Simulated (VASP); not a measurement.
# AgCl (Pm-3m) in VASP: notebook, part 2 of 2

VASP 6.6.1. Earlier steps stand in the parts before.

## Step 3: Electric field gradients, PBEsol (19.23 Å³/atom)

This run uses another cell than the first one, of 19.23 Å³/atom.

INCAR

```
ALGO = Normal
EDIFF = 1E-8
ENCUT = 520
GGA = PS
ISIF = 2
ISMEAR = -1
LASPH = T
LCHARG = F
LEFG = T
LREAL = F
LWAVE = F
NBANDS = 16
NELM = 100
PREC = Accurate
SIGMA = 0.01
```

KPOINTS

```
k-points
0
Gamma
  9 9 9
```

POSCAR

```
AgCl
1.0
    3.3757588216      0.0000000000      0.0000000000
    0.0000000000      3.3757588216      0.0000000000
    0.0000000000      0.0000000000      3.3757588216
Ag Cl
1 1
Direct
    0.0000000000      0.0000000000      0.0000000000
    0.5000000000      0.5000000000      0.5000000000
```

Potentials or basis: VASP PAW PBE potentials, release 64 (Ag, Cl).

Command:

```sh
$ cat potpaw_PBE.64/Ag/POTCAR potpaw_PBE.64/Cl/POTCAR > POTCAR
$ mpirun -np 1 vasp_std > vasp.out
```

OUTCAR:

```text
EDIFF = 1E-8
   ENCUT = 520
   GGA = PS
   ISIF = 2
   ISMEAR = -1
   LASPH = T
   LREAL = F
   NELM = 100
   PREC = Accurate

 ion  position               nearest neighbor table
   1  0.000  0.000  0.000-   2 2.92   2 2.92   2 2.92   2 2.92   2 2.92   2 2.92   2 2.92   2 2.92

   2  0.500  0.500  0.500-   1 2.92   1 2.92   1 2.92   1 2.92   1 2.92   1 2.92   1 2.92   1 2.92

  LATTYP: Found a simple cubic cell.
 ALAT       =     3.3757588216

  Lattice vectors:

 A1 = (   3.3757588216,   0.0000000000,   0.0000000000)
 A2 = (   0.0000000000,   3.3757588216,   0.0000000000)
 A3 = (   0.0000000000,   0.0000000000,   3.3757588216)

Analysis of symmetry for initial positions (statically):
=====================================================================
 Subroutine PRICEL returns:
 Original cell was already a primitive cell.

 Routine SETGRP: Setting up the symmetry group for a
 simple cubic supercell.

 Subroutine GETGRP returns: Found 48 space group operations
 (whereof 48 operations were pure point group operations)
 out of a pool of 48 trial point group operations.

The static configuration has the point symmetry O_h .

Analysis of symmetry for dynamics (positions and initial velocities):
=====================================================================
 Subroutine PRICEL returns:
 Original cell was already a primitive cell.

 Routine SETGRP: Setting up the symmetry group for a
 simple cubic supercell.

 Subroutine GETGRP returns: Found 48 space group operations
 (whereof 48 operations were pure point group operations)
 out of a pool of 48 trial point group operations.

The dynamic configuration has the point symmetry O_h .

 Subroutine INISYM returns: Found 48 space group operations
 (whereof 48 operations are pure point group operations),
 and found     1 'primitive' translations

----------------------------------------------------------------------------------------

                                     Primitive cell

  volume of cell :      38.4693

  direct lattice vectors                    reciprocal lattice vectors
     3.375758822  0.000000000  0.000000000     0.296229693  0.000000000  0.000000000
     0.000000000  3.375758822  0.000000000     0.000000000  0.296229693  0.000000000
     0.000000000  0.000000000  3.375758822     0.000000000  0.000000000  0.296229693

  length of vectors
     3.375758822  3.375758822  3.375758822     0.296229693  0.296229693  0.296229693

  position of ions in fractional coordinates (direct lattice)
     0.000000000  0.000000000  0.000000000
     0.500000000  0.500000000  0.500000000

  ion indices of the primitive-cell ions
   primitive index   ion index
                 1           1
                 2           2

----------------------------------------------------------------------------------------

 KPOINTS: k-points

Automatic generation of k-mesh.
 Grid dimensions read from file:
 generate k-points for:    9    9    9
[... 71 lines left out ...]
   ISYM   =      2    0-nonsym 1-usesym 2-fastsym
   POTIM  = 0.5000    time-step for ionic-motion
   TEBEG  =    0.0;   TEEND  =   0.0 temperature during run
   PSTRESS=    0.0 pullay stress
   NELECT =      18.0000    total number of electrons
   NUPDOWN=      -1.0000    fix difference up-down
   EMIN   =  10.00;   EMAX   =-10.00  energy-range for DOS
   EFERMI =   0.00;   METHOD = LEGACY
   ISMEAR =    -1;   SIGMA  =   0.01  broadening in eV -4-tet -1-fermi 0-gaus
   EFERMI_NEDOS =   21; number of points for ismear=-14 and -15
   IALGO  =     38    algorithm
   IMIX   =      4    mixing-type and parameters
     AMIX     =   0.40;   BMIX     =  1.00
     AMIX_MAG =   1.60;   BMIX_MAG =  1.00
  volume/ion in A,a.u.               =      19.23       129.80
  Fermi-wavevector in a.u.,A,eV,Ry     =   1.270947  2.401742 21.977591  1.615307
  Thomas-Fermi vector in A             =   2.403907
   LORBIT       =      0    0 simple, 1 ext, 2 COOP (PROOUT), +10 PAW based schemes
   GGA     = PS    functional components
   LHFCALC =     F    Hartree Fock is set to
   AEXX    =    0.0000 exact exchange contribution
   IVDW    =     0    specifies the selected vdW correction
   LEPSILON=     F    determine dielectric tensor
   LRPA    =     F    only Hartree local field effects (RPA)
 non-spin polarized calculation
  energy-cutoff  :      520.00
  volume of cell :       38.47
 maximum number of plane-waves:      1046
 NGX is ok and might be reduce to    28

 number of electron      17.9999998 magnetization

 Free energy of the ion-electron system (eV)
  ---------------------------------------------------
  ext. energy  EPLUGINS =         0.00000000
  ---------------------------------------------------
  free energy    TOTEN  =        -5.80940409 eV

  energy without entropy =       -5.80940409  energy(sigma->0) =       -5.80940409

 E-fermi :   4.6475     XC(G=0): -10.8915

 val. band max:        4.4105416761   @ k =   0.4444   0.0000   0.0000
 cond. band min:       4.8725174416   @ k =   0.0000   0.0000   0.0000
 fundamental gap:      0.4619757655
 Fermi energy:         4.6474710610

 k-point     1 :       0.0000    0.0000    0.0000
  band No.  band energies     occupation
      1     -10.4577      2.00000
      2       1.4623      2.00000
      3       1.4623      2.00000
      4       2.5296      2.00000
      5       2.5296      2.00000
      6       2.5296      2.00000
[... 433 lines left out ...]
      3       0.5823      2.00000
      4       1.8413      2.00000
      5       2.0176      2.00000
      6       2.2440      2.00000
[... 8 lines left out ...]
     15      18.5503      0.00000
     16      20.6542      0.00000

 [... further k-points ...]

------------------------ aborting loop because EDIFF is reached ----------------------------------------

  FORCE on cell =-STRESS in cart. coord.  units (eV):
  Direction    XX          YY          ZZ          XY          YZ          ZX
  --------------------------------------------------------------------------------------
  -------------------------------------------------------------------------------------
  Total       -0.5796792     -0.5796792     -0.5796792     -0.0000000     -0.0000000     -0.0000000
  in kB      -24.1426016    -24.1426016    -24.1426016     -0.0000000     -0.0000000     -0.0000000
  external PRESSURE =     -24.1426016 kB  Pullay stress =       0.0000000 kB

 VOLUME and BASIS-vectors are now :
 -----------------------------------------------------------------------------
  energy-cutoff  :      520.00
  volume of cell :       38.47
      direct lattice vectors                 reciprocal lattice vectors
     3.375758822  0.000000000  0.000000000     0.296229693  0.000000000  0.000000000
     0.000000000  3.375758822  0.000000000     0.000000000  0.296229693  0.000000000
     0.000000000  0.000000000  3.375758822     0.000000000  0.000000000  0.296229693

 POSITION                                       TOTAL-FORCE (eV/Angst)
 -----------------------------------------------------------------------------------
      0.00000      0.00000      0.00000         0.000000      0.000000      0.000000
      1.68788      1.68788      1.68788         0.000000      0.000000      0.000000
 -----------------------------------------------------------------------------------
    total drift:                               -0.000000      0.000000      0.000000

  FREE ENERGIE OF THE ION-ELECTRON SYSTEM (eV)
  ---------------------------------------------------
  free  energy   TOTEN  =        -5.8094040884 eV

  energy  without entropy=       -5.8094040884  energy(sigma->0) =       -5.80940409

 Electric field gradients (V/A^2)
---------------------------------------------------------------------
 ion       V_xx      V_yy      V_zz      V_xy      V_xz      V_yz
---------------------------------------------------------------------
   1       0.000    -0.000     0.000     0.000    -0.000    -0.000
   2      -0.000    -0.000     0.000     0.000     0.000    -0.000
---------------------------------------------------------------------

 Electric field gradients after diagonalization (V/A^2)
 (convention: |V_zz| > |V_xx| > |V_yy|)
----------------------------------------------------------------------
 ion       V_xx      V_yy      V_zz     asymmetry (V_yy - V_xx)/ V_zz
----------------------------------------------------------------------
   1      -0.000     0.000     0.000       0.459
   2      -0.000     0.000    -0.000      -0.416
----------------------------------------------------------------------

           NMR quadrupolar parameters

 Cq : quadrupolar parameter    Cq=e*Q*V_zz/h
 eta: asymmetry parameters     (V_yy - V_xx)/ V_zz
 Q  : nuclear electric quadrupole moment in mb (millibarn)
----------------------------------------------------------------------
 ion       Cq(MHz)       eta       Q (mb)
----------------------------------------------------------------------
   1       0.000       0.459       1.000
   2      -0.000      -0.416       1.000
----------------------------------------------------------------------
```

OSZICAR:

```text
N       E                     dE             d eps       ncg     rms          rms(c)
DAV:   1     0.100308088643E+03    0.10031E+03   -0.87799E+03  1144   0.103E+03
DAV:   2    -0.252906798059E+01   -0.10284E+03   -0.94486E+02  1424   0.224E+02
DAV:   3    -0.605795069118E+01   -0.35289E+01   -0.35210E+01  1392   0.444E+01
DAV:   4    -0.607961686509E+01   -0.21666E-01   -0.21665E-01  1408   0.380E+00
DAV:   5    -0.607985686388E+01   -0.24000E-03   -0.24000E-03  1440   0.391E-01    0.661E+00
DAV:   6    -0.581925602103E+01    0.26060E+00   -0.42634E-01  1344   0.939E+00    0.439E+00
DAV:   7    -0.581330357598E+01    0.59524E-02   -0.97691E-02  1184   0.205E+00    0.220E+00
DAV:   8    -0.580964012398E+01    0.36635E-02   -0.62722E-03  1392   0.782E-01    0.370E-01
DAV:   9    -0.580938338931E+01    0.25673E-03   -0.53571E-04  1464   0.363E-01    0.653E-02
DAV:  10    -0.580940236451E+01   -0.18975E-04   -0.71779E-05  1280   0.852E-02    0.285E-02
DAV:  11    -0.580940413641E+01   -0.17719E-05   -0.14920E-06  1416   0.107E-02    0.302E-03
DAV:  12    -0.580940415733E+01   -0.20920E-07   -0.43852E-07  1344   0.538E-03    0.111E-03
DAV:  13    -0.580940413971E+01    0.17613E-07   -0.47720E-08  1312   0.174E-03    0.997E-04
DAV:  14    -0.580940409012E+01    0.49590E-07   -0.64035E-09   736   0.570E-04    0.293E-04
DAV:  15    -0.580940408842E+01    0.17092E-08   -0.93280E-10   616   0.360E-04
   1 F= -.58094041E+01 E0= -.58094041E+01  d E =-.528895E-12
```

Wall time 9.3 s (1 thread of Intel Xeon 6975P-C (Granite Rapids), shared host); peak memory 0.16 GiB.

What came out:

```
Free energy                             : -5.8094 eV
Pressure                                : -2.4 GPa
Band gap on the k mesh                  : 0.46 eV (least direct gap 2.12 eV)
Largest electric field gradient by atom : under 0.05 V/Å² on every atom
```

Levels at points of the mesh, in eV from the valence-band top:
```
           k point  band 7  band 8  band 9  band 10  band 11  band 12
(0.00, 0.00, 0.00)   -1.66   -1.66   -1.66     0.46     9.27     9.27
```

Caveat: semilocal functionals underestimate gaps, and a narrow one can read as zero; the PAW data sets were made with another functional, which shifts forces and pressure a little; an odd mesh through Γ misses points on the zone boundary, where band edges can lie.

## Step 4: Electric field gradients, PBEsol (19.23 Å³/atom)

This run uses another cell than the first one, of 19.23 Å³/atom.

INCAR

```
SYSTEM = AgCl
PREC = Accurate ; ENCUT = 520
EDIFF = 1E-8 ; ISMEAR = -1
SIGMA = 0.01 ; LREAL = .False.
LASPH = .True. ; NELM = 100
ALGO = Normal ; ISIF = 2
LWAVE = .False. ; LCHARG = .False.
GGA = PS ; LEFG = .True.
NBANDS = 16
```

KPOINTS

```
regular mesh
0
Gamma
  9 9 9
  0 0 0
```

POSCAR is that of step 3.

Potentials or basis: VASP PAW PBE potentials, release 64 (Ag, Cl).

Command:

```sh
$ cat potpaw_PBE.64/Ag/POTCAR potpaw_PBE.64/Cl/POTCAR > POTCAR
$ mpirun -np 1 vasp_std > vasp.out
```

OUTCAR:

```text
SYSTEM = AgCl
   PREC = Accurate
   ENCUT = 520
   EDIFF = 1E-8
   ISMEAR = -1
   LREAL = .False.
   LASPH = .True.
   NELM = 100
   ISIF = 2
   GGA = PS

 ion  position               nearest neighbor table
   1  0.000  0.000  0.000-   2 2.92   2 2.92   2 2.92   2 2.92   2 2.92   2 2.92   2 2.92   2 2.92

   2  0.500  0.500  0.500-   1 2.92   1 2.92   1 2.92   1 2.92   1 2.92   1 2.92   1 2.92   1 2.92

  LATTYP: Found a simple cubic cell.
 ALAT       =     3.3757588216

  Lattice vectors:

 A1 = (   3.3757588216,   0.0000000000,   0.0000000000)
 A2 = (   0.0000000000,   3.3757588216,   0.0000000000)
 A3 = (   0.0000000000,   0.0000000000,   3.3757588216)

Analysis of symmetry for initial positions (statically):
=====================================================================
 Subroutine PRICEL returns:
 Original cell was already a primitive cell.

 Routine SETGRP: Setting up the symmetry group for a
 simple cubic supercell.

 Subroutine GETGRP returns: Found 48 space group operations
 (whereof 48 operations were pure point group operations)
 out of a pool of 48 trial point group operations.

The static configuration has the point symmetry O_h .

Analysis of symmetry for dynamics (positions and initial velocities):
=====================================================================
 Subroutine PRICEL returns:
 Original cell was already a primitive cell.

 Routine SETGRP: Setting up the symmetry group for a
 simple cubic supercell.

 Subroutine GETGRP returns: Found 48 space group operations
 (whereof 48 operations were pure point group operations)
 out of a pool of 48 trial point group operations.

The dynamic configuration has the point symmetry O_h .

[... 159 lines left out ...]
      5       2.5296      2.00000
      6       2.5296      2.00000
[... 433 lines left out ...]
      3       0.5823      2.00000
      4       1.8413      2.00000
      5       2.0176      2.00000
      6       2.2440      2.00000
[... 8 lines left out ...]
     15      18.5503      0.00000
     16      20.6542      0.00000

 [... further k-points ...]

------------------------ aborting loop because EDIFF is reached ----------------------------------------

  FORCE on cell =-STRESS in cart. coord.  units (eV):
  Direction    XX          YY          ZZ          XY          YZ          ZX
  --------------------------------------------------------------------------------------
  -------------------------------------------------------------------------------------
  Total       -0.5796792     -0.5796792     -0.5796792     -0.0000000     -0.0000000     -0.0000000
  in kB      -24.1426016    -24.1426016    -24.1426016     -0.0000000     -0.0000000     -0.0000000
  external PRESSURE =     -24.1426016 kB  Pullay stress =       0.0000000 kB

 VOLUME and BASIS-vectors are now :
 -----------------------------------------------------------------------------
  energy-cutoff  :      520.00
  volume of cell :       38.47
      direct lattice vectors                 reciprocal lattice vectors
     3.375758822  0.000000000  0.000000000     0.296229693  0.000000000  0.000000000
     0.000000000  3.375758822  0.000000000     0.000000000  0.296229693  0.000000000
     0.000000000  0.000000000  3.375758822     0.000000000  0.000000000  0.296229693

 POSITION                                       TOTAL-FORCE (eV/Angst)
 -----------------------------------------------------------------------------------
      0.00000      0.00000      0.00000         0.000000      0.000000      0.000000
      1.68788      1.68788      1.68788         0.000000      0.000000      0.000000
 -----------------------------------------------------------------------------------
    total drift:                               -0.000000      0.000000      0.000000

  FREE ENERGIE OF THE ION-ELECTRON SYSTEM (eV)
  ---------------------------------------------------
  free  energy   TOTEN  =        -5.8094040884 eV

  energy  without entropy=       -5.8094040884  energy(sigma->0) =       -5.80940409

 Electric field gradients (V/A^2)
---------------------------------------------------------------------
 ion       V_xx      V_yy      V_zz      V_xy      V_xz      V_yz
---------------------------------------------------------------------
   1       0.000    -0.000     0.000     0.000    -0.000    -0.000
   2      -0.000    -0.000     0.000     0.000     0.000    -0.000
---------------------------------------------------------------------

 Electric field gradients after diagonalization (V/A^2)
 (convention: |V_zz| > |V_xx| > |V_yy|)
----------------------------------------------------------------------
 ion       V_xx      V_yy      V_zz     asymmetry (V_yy - V_xx)/ V_zz
----------------------------------------------------------------------
   1      -0.000     0.000     0.000       0.459
   2      -0.000     0.000    -0.000      -0.416
----------------------------------------------------------------------

           NMR quadrupolar parameters

 Cq : quadrupolar parameter    Cq=e*Q*V_zz/h
 eta: asymmetry parameters     (V_yy - V_xx)/ V_zz
 Q  : nuclear electric quadrupole moment in mb (millibarn)
----------------------------------------------------------------------
 ion       Cq(MHz)       eta       Q (mb)
----------------------------------------------------------------------
   1       0.000       0.459       1.000
   2      -0.000      -0.416       1.000
----------------------------------------------------------------------
```

OSZICAR:

```text
N       E                     dE             d eps       ncg     rms          rms(c)
DAV:   1     0.100308088643E+03    0.10031E+03   -0.87799E+03  1144   0.103E+03
DAV:   2    -0.252906798059E+01   -0.10284E+03   -0.94486E+02  1424   0.224E+02
DAV:   3    -0.605795069118E+01   -0.35289E+01   -0.35210E+01  1392   0.444E+01
DAV:   4    -0.607961686509E+01   -0.21666E-01   -0.21665E-01  1408   0.380E+00
DAV:   5    -0.607985686388E+01   -0.24000E-03   -0.24000E-03  1440   0.391E-01    0.661E+00
DAV:   6    -0.581925602103E+01    0.26060E+00   -0.42634E-01  1344   0.939E+00    0.439E+00
DAV:   7    -0.581330357598E+01    0.59524E-02   -0.97691E-02  1184   0.205E+00    0.220E+00
DAV:   8    -0.580964012398E+01    0.36635E-02   -0.62722E-03  1392   0.782E-01    0.370E-01
DAV:   9    -0.580938338931E+01    0.25673E-03   -0.53571E-04  1464   0.363E-01    0.653E-02
DAV:  10    -0.580940236451E+01   -0.18975E-04   -0.71779E-05  1280   0.852E-02    0.285E-02
DAV:  11    -0.580940413641E+01   -0.17719E-05   -0.14920E-06  1416   0.107E-02    0.302E-03
DAV:  12    -0.580940415733E+01   -0.20920E-07   -0.43852E-07  1344   0.538E-03    0.111E-03
DAV:  13    -0.580940413971E+01    0.17613E-07   -0.47720E-08  1312   0.174E-03    0.997E-04
DAV:  14    -0.580940409012E+01    0.49590E-07   -0.64035E-09   736   0.570E-04    0.293E-04
DAV:  15    -0.580940408842E+01    0.17092E-08   -0.93280E-10   616   0.360E-04
   1 F= -.58094041E+01 E0= -.58094041E+01  d E =-.528895E-12
```

Run time: 9.3 s. Hardware: 1 thread of Intel Xeon 6975P-C (Granite Rapids), shared host; peak memory 0.16 GiB.

Results:

| Quantity | Value |
| --- | --- |
| Free energy | -5.8094 eV |
| Pressure | -2.4 GPa |
| Band gap on the k mesh | 0.46 eV (least direct gap 2.12 eV) |
| Largest electric field gradient by atom | under 0.05 V/Å² on every atom |

Levels at points of the mesh, in eV from the valence-band top:
```tsv
k point	band 6	band 7	band 8	band 9	band 10	band 11	band 12	band 13
(0.00, 0.00, 0.00)	-1.88	-1.66	-1.66	-1.66	0.46	9.27	9.27	13.92
```

Caveat: semilocal functionals underestimate gaps, and a narrow one can read as zero; the PAW data sets were made with another functional, which shifts forces and pressure a little; an odd mesh through Γ misses points on the zone boundary, where band edges can lie.
